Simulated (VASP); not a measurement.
# ZnS (P6_3mc) in VASP: elastic constants with PBEsol

Aim: the elastic constants of ZnS with PBEsol.

Everything below comes from runs of VASP 6.6.1. Logs are shortened: lines on timing, memory, paths and dates and some standing lists are left out, and cuts for length are marked.

### Step 1. The cell of the first run

The structure is hexagonal, space group P6_3mc (No. 186). Conventional cell: a = 3.601 Å, b = 3.601 Å, c = 5.955 Å, α = 90.00°, β = 90.00°, γ = 120.00°. Zn (site symmetry 3m) has 4 S at 2.21 Å within 2.9 Å. S (site symmetry 3m) has 4 Zn at 2.21 Å within 2.9 Å.

### Step 2. Elastic constants, PBEsol

Contents of INCAR:

```
  PREC = Accurate
  ENCUT = 600
  EDIFF = 1E-8
  ISMEAR = 0
  SIGMA = 0.01
  LREAL = False
  LASPH = True
  NELM = 60
  ALGO = Normal
  ISIF = 3
  LWAVE = False
  LCHARG = False
  GGA = PS
  IBRION = 6
  NFREE = 2
  POTIM = 0.015
  NSW = 1
```

Contents of KPOINTS:

```
regular mesh
0
Gamma
  6 6 4
```

Contents of POSCAR:

```
ZnS
1.0
    3.6006786291      0.0000000000      0.0000000000
   -1.8003393146      3.1182791637      0.0000000000
    0.0000000000      0.0000000000      5.9549141085
Zn S
2 2
Direct
    0.3333333333      0.6666666667      0.0066966569
    0.6666666667      0.3333333333      0.5066966569
    0.3333333333      0.6666666667      0.3783033431
    0.6666666667      0.3333333333      0.8783033431
```

Potentials or basis: VASP PAW PBE potentials, release 64 (Zn, S).

On the command line:

```bash
$ cat potpaw_PBE.64/Zn/POTCAR potpaw_PBE.64/S/POTCAR > POTCAR
$ mpirun -np 1 vasp_std > vasp.out
```

OUTCAR:

```text
PREC = Accurate
   ENCUT = 600
   EDIFF = 1E-8
   ISMEAR = 0
   LREAL = False
   LASPH = True
   NELM = 60
   ISIF = 3
   GGA = PS
   IBRION = 6
   NFREE = 2
   POTIM = 0.015
   NSW = 1

 ion  position               nearest neighbor table
   1  0.333  0.667  0.007-   3 2.21   4 2.21   4 2.21   4 2.21
   2  0.667  0.333  0.507-   4 2.21   3 2.21   3 2.21   3 2.21
   3  0.333  0.667  0.378-   1 2.21   2 2.21   2 2.21   2 2.21
   4  0.667  0.333  0.878-   2 2.21   1 2.21   1 2.21   1 2.21

  LATTYP: Found a hexagonal cell.
 ALAT       =     3.6006786291
 C/A-ratio  =     1.6538310474

  Lattice vectors:

 A1 = (   3.6006786291,   0.0000000000,   0.0000000000)
 A2 = (  -1.8003393146,   3.1182791637,   0.0000000000)
 A3 = (   0.0000000000,   0.0000000000,   5.9549141085)

Analysis of symmetry for initial positions (statically):
=====================================================================
 Subroutine PRICEL returns:
 Original cell was already a primitive cell.

 Routine SETGRP: Setting up the symmetry group for a
 hexagonal supercell.

 Subroutine GETGRP returns: Found 12 space group operations
 (whereof  6 operations were pure point group operations)
 out of a pool of 24 trial point group operations.

The static configuration has the point symmetry C_3v.
 The point group associated with its full space group is C_6v.

Analysis of symmetry for dynamics (positions and initial velocities):
=====================================================================
 Subroutine PRICEL returns:
 Original cell was already a primitive cell.

 Routine SETGRP: Setting up the symmetry group for a
 hexagonal supercell.

 Subroutine GETGRP returns: Found 12 space group operations
 (whereof  6 operations were pure point group operations)
 out of a pool of 24 trial point group operations.

The dynamic configuration has the point symmetry C_3v.
 The point group associated with its full space group is C_6v.

 Subroutine INISYM returns: Found 12 space group operations
 (whereof  6 operations are pure point group operations),
 and found     1 'primitive' translations

----------------------------------------------------------------------------------------

                                     Primitive cell

  volume of cell :      66.8613

  direct lattice vectors                    reciprocal lattice vectors
     3.600678629  0.000000000  0.000000000     0.277725424  0.160344848  0.000000000
    -1.800339315  3.118279164  0.000000000     0.000000000  0.320689697  0.000000000
     0.000000000  0.000000000  5.954914108     0.000000000  0.000000000  0.167928535

  length of vectors
     3.600678629  3.600678629  5.954914108     0.320689697  0.320689697  0.167928535

  position of ions in fractional coordinates (direct lattice)
     0.333333333  0.666666667  0.006696657
     0.666666667  0.333333333  0.506696657
     0.333333333  0.666666667  0.378303343
     0.666666667  0.333333333  0.878303343

  ion indices of the primitive-cell ions
   primitive index   ion index
                 1           1
                 2           2
                 3           3
                 4           4

----------------------------------------------------------------------------------------

 KPOINTS: regular mesh

Automatic generation of k-mesh.
 Grid dimensions read from file:
 generate k-points for:    6    6    4

 Generating k-lattice:

  Cartesian coordinates                     Fractional coordinates (reciprocal lattice)
     0.046287571  0.026724141  0.000000000     0.166666667  0.000000000  0.000000000
     0.000000000  0.053448283  0.000000000     0.000000000  0.166666667  0.000000000
     0.000000000  0.000000000  0.041982134     0.000000000  0.000000000  0.250000000

  Length of vectors
     0.053448283  0.053448283  0.041982134

  Shift w.r.t. Gamma in fractional coordinates (k-lattice)
     0.000000000  0.000000000  0.000000000

 Subroutine IBZKPT returns following result:
[... 38 lines left out ...]
   ICHARG =      2    charge: 1-file 2-atom 10-const
   ISPIN  =      1    spin polarized calculation?
   LNONCOLLINEAR =      F non collinear calculations
   LSORBIT =      F    spin-orbit coupling
   LASPH  =      T    aspherical Exc in radial PAW
   ENCUT  =  600.0 eV  44.10 Ry    6.64 a.u.   7.19  7.19 11.89*2*pi/ulx,y,z
   NELM   =     60;   NELMIN=  2; NELMDL= -5     # of ELM steps
   EDIFF  = 0.1E-07   stopping-criterion for ELM
   LREAL  =      F    real-space projection
   EDIFFG = 0.1E-06   stopping-criterion for IOM
   NSW    =     85    number of steps for IOM
   IBRION =      6    ionic relax: 0-MD 1-quasi-New 2-CG
   NFREE  =      2    steps in history (QN), initial steepest desc. (CG)
   ISIF   =      3    stress and relaxation
   ISYM   =      2    0-nonsym 1-usesym 2-fastsym
   POTIM  = 0.0150    time-step for ionic-motion
   TEBEG  =    0.0;   TEEND  =   0.0 temperature during run
   PSTRESS=    0.0 pullay stress
   NELECT =      36.0000    total number of electrons
   NUPDOWN=      -1.0000    fix difference up-down
   EMIN   =  10.00;   EMAX   =-10.00  energy-range for DOS
   EFERMI =   0.00;   METHOD = LEGACY
   ISMEAR =     0;   SIGMA  =   0.01  broadening in eV -4-tet -1-fermi 0-gaus
   EFERMI_NEDOS =   21; number of points for ismear=-14 and -15
   IALGO  =     38    algorithm
   IMIX   =      4    mixing-type and parameters
     AMIX     =   0.40;   BMIX     =  1.00
     AMIX_MAG =   1.60;   BMIX_MAG =  1.00
  volume/ion in A,a.u.               =      16.72       112.80
  Fermi-wavevector in a.u.,A,eV,Ry     =   1.331836  2.516805 24.133835  1.773787
  Thomas-Fermi vector in A             =   2.460817
   LORBIT       =      0    0 simple, 1 ext, 2 COOP (PROOUT), +10 PAW based schemes
   GGA     = PS    functional components
   LHFCALC =     F    Hartree Fock is set to
   AEXX    =    0.0000 exact exchange contribution
   IVDW    =     0    specifies the selected vdW correction
   LEPSILON=     F    determine dielectric tensor
   LRPA    =     F    only Hartree local field effects (RPA)
 finite differences with symmetry
 non-spin polarized calculation
 Gauss-broadening in eV      SIGMA  =   0.01
  energy-cutoff  :      600.00
  volume of cell :       66.86
 maximum number of plane-waves:      2252
 NGX is ok and might be reduce to    30
   NGX = 15   NGY = 15   NGZ = 23

--------------------------------------- Ionic step        1  -------------------------------------------

 number of electron      36.0000013 magnetization

 Free energy of the ion-electron system (eV)
  ---------------------------------------------------
  ext. energy  EPLUGINS =         0.00000000
  ---------------------------------------------------
  free energy    TOTEN  =       -14.73195141 eV

  energy without entropy =      -14.73195141  energy(sigma->0) =      -14.73195141

------------------------ aborting loop because EDIFF is reached ----------------------------------------

  FORCE on cell =-STRESS in cart. coord.  units (eV):
  Direction    XX          YY          ZZ          XY          YZ          ZX
  --------------------------------------------------------------------------------------
  -------------------------------------------------------------------------------------
  Total        6.3803138      6.3803138      6.3730454     -0.0000000      0.0000000      0.0000000
  in kB      152.8895378    152.8895378    152.7153670     -0.0000000      0.0000000      0.0000000
  external PRESSURE =     152.8314808 kB  Pullay stress =       0.0000000 kB
[... 95 lines left out ...]
  FREE ENERGIE OF THE ION-ELECTRON SYSTEM (eV)
  ---------------------------------------------------
  free  energy   TOTEN  =       -14.6233640759 eV

  energy  without entropy=      -14.6233640759  energy(sigma->0) =      -14.62336408

[... ionic steps 4 to 18 ...]

--------------------------------------- Ionic step       19  -------------------------------------------

 number of electron      36.0000012 magnetization

------------------------ aborting loop because EDIFF is reached ----------------------------------------
[... 71 lines left out ...]
--------------------------------------- Ionic step       21  -------------------------------------------

 number of electron      36.0000013 magnetization

 Free energy of the ion-electron system (eV)
  ---------------------------------------------------
  ext. energy  EPLUGINS =         0.00000000
  ---------------------------------------------------
  free energy    TOTEN  =       -14.73032651 eV

  energy without entropy =      -14.73032651  energy(sigma->0) =      -14.73032651

 E-fermi :   3.8068     XC(G=0): -10.6426

 val. band max:        3.7652122571   @ k =   0.0000   0.0000   0.0000
 cond. band min:       6.5435420254   @ k =   0.0000   0.0000   0.0000
 fundamental gap:      2.7783297684
 Fermi energy:         3.8068124354

 k-point     1 :       0.0000    0.0000    0.0000
  band No.  band energies     occupation
      1     -10.7530      2.00000
      2      -9.4739      2.00000
      3      -3.4963      2.00000
      4      -3.4375      2.00000
      5      -3.4375      2.00000
      6      -3.3174      2.00000
[... 620 lines left out ...]
  FREE ENERGIE OF THE ION-ELECTRON SYSTEM (eV)
  ---------------------------------------------------
  free  energy   TOTEN  =       -14.7303265097 eV

  energy  without entropy=      -14.7303265097  energy(sigma->0) =      -14.73032651

 INTERNAL STRAIN TENSORS FROM STRAINED CELLS
 ============================================

 INTERNAL STRAIN TENSOR FOR ION    1 for displacements in x,y,z  (eV/Angst):
          X           Y           Z          XY          YZ          ZX
  --------------------------------------------------------------------------------
  x     0.00000    -0.00000    -0.00000   -10.14421     0.00000    -7.61932
  y   -10.16439    10.17968    -0.00000    -0.00003    -7.61981     0.00002
  z    -7.63892    -7.64362    14.09504    -0.00057    -0.00201    -0.00001

 INTERNAL STRAIN TENSORS FROM DISPLACED ATOMS
 ============================================

 INTERNAL STRAIN TENSOR FOR ION    1 for displacements in x,y,z  (eV/Angst):
          X           Y           Z          XY          YZ          ZX
  --------------------------------------------------------------------------------
  x     0.00000    -0.00000    -0.00000   -10.14481     0.00000    -7.63487
  y   -10.14481    10.14481     0.00000    -0.00000    -7.63487     0.00000
  z    -7.59179    -7.59179    14.07951     0.00000     0.00000     0.00000

 INTERNAL STRAIN TENSOR FOR ION    4 for displacements in x,y,z  (eV/Angst):
          X           Y           Z          XY          YZ          ZX
  --------------------------------------------------------------------------------
  x    -0.00000     0.00000     0.00000    11.69862    -0.00000     7.60704
  y    11.69862   -11.69862     0.00000     0.00000     7.60704    -0.00000
  z     7.61080     7.61080   -14.04936    -0.00000     0.00000     0.00000

 Eigenvectors and eigenvalues of the dynamical matrix
 ----------------------------------------------------

   1 f  =   12.381335 THz    77.794222 2PiTHz  412.996880 cm-1    51.205064 meV
             X         Y         Z           dx          dy          dz
     -0.000000  2.078853  0.039878     0.000000   -0.000000    0.202155
      1.800339  1.039426  3.017335    -0.000000    0.000000   -0.202155
     -0.000000  2.078853  2.252764     0.000000   -0.000000   -0.677594
      1.800339  1.039426  5.230221    -0.000000    0.000000    0.677594
[... 71 lines left out ...]
  12 f/i=    0.008291 THz     0.052092 2PiTHz    0.276546 cm-1     0.034287 meV
             X         Y         Z           dx          dy          dz
     -0.000000  2.078853  0.039878     0.211155   -0.539008   -0.000000
      1.800339  1.039426  3.017335     0.211155   -0.539008   -0.000000
     -0.000000  2.078853  2.252764     0.148113   -0.378082   -0.000000
      1.800339  1.039426  5.230221     0.148113   -0.378082   -0.000000

--------------------------------------------------------------------------------------------------------

 ELASTIC MODULI CONTR FROM IONIC RELAXATION (kBar)
 Direction    XX          YY          ZZ          XY          YZ          ZX
 --------------------------------------------------------------------------------
 XX        -869.1353    318.0017    509.8723      0.0000      0.0000      0.0000
 YY         318.0017   -869.1353    509.8723      0.0000      0.0000     -0.0000
 ZZ         509.8723    509.8723   -943.4003     -0.0000      0.0000     -0.0000
 XY           0.0000      0.0000     -0.0000   -593.5685      0.0000      0.0000
 YZ          -0.0000      0.0000      0.0000      0.0000   -282.5072      0.0000
 ZX           0.0000     -0.0000     -0.0000      0.0000      0.0000   -282.5071
 --------------------------------------------------------------------------------

 TOTAL ELASTIC MODULI (kBar)
 Direction    XX          YY          ZZ          XY          YZ          ZX
 --------------------------------------------------------------------------------
 XX        1640.4534   1108.7500    956.1037     -0.0000      0.0000      0.0000
 YY        1108.7500   1640.4534    956.1037     -0.0000      0.0000     -0.0000
 ZZ         956.1037    956.1037   2051.2003     -0.0000      0.0000     -0.0000
 XY          -0.0000     -0.0000     -0.0000    265.8517      0.0000      0.0000
 YZ          -0.0000      0.0000      0.0000      0.0000    221.8654     -0.0000
 ZX           0.0000     -0.0000     -0.0000      0.0000     -0.0000    221.8654
 --------------------------------------------------------------------------------
```

Wall time 30 min (1 thread of Oxide Virtual Turin-like, shared host); peak memory 0.34 GiB.

Results:

```
Voigt bulk modulus                                      : 142 GPa
Highest phonon frequency at Γ, LO-TO splitting left out : 413 cm⁻¹
```

Phonon frequencies in cm⁻¹ (negative: imaginary):
| q point | frequencies |
| --- | --- |
| (0.000, 0.000, 0.000) | 0 0 0 46 46 221 353 353 356 364 364 413 |

Elastic tensor in Voigt notation (GPa, in the Cartesian axes of the cell as first typed):
```
179 126 111   0   0   0
126 179 111   0   0   0
111 111 220   0   0   0
  0   0   0  22   0   0
  0   0   0   0  22   0
  0   0   0   0   0  27
```

Clamped-ion elastic tensor (GPa):
```
266  94  60   0   0   0
 94 266  60   0   0   0
 60  60 315   0   0   0
  0   0   0  50   0   0
  0   0   0   0  50   0
  0   0   0   0   0  86
```

On the elastic constants: the cell is under a pressure of 15.3 GPa, the mean of the first three numbers on the first "in kB" line of OUTCAR. VASP's IBRION = 6 tables leave the pressure out of the nine constants of the upper-left block (C11, C12, …, C33). This is a convention, and it matters only for a stressed cell: the moduli and the test of stability need the slopes of stress against strain, which include it. So 15.3 GPa was added to those nine, and the others, such as C44, are unchanged. That makes C11 179 GPa in place of 164, and the Voigt bulk modulus 142 GPa in place of 126. The table in the OUTCAR excerpt is as VASP printed it.

Caveat: the cell is under stress, which shifts elastic constants; the PAW data sets were made with another functional, which shifts forces and pressure a little.
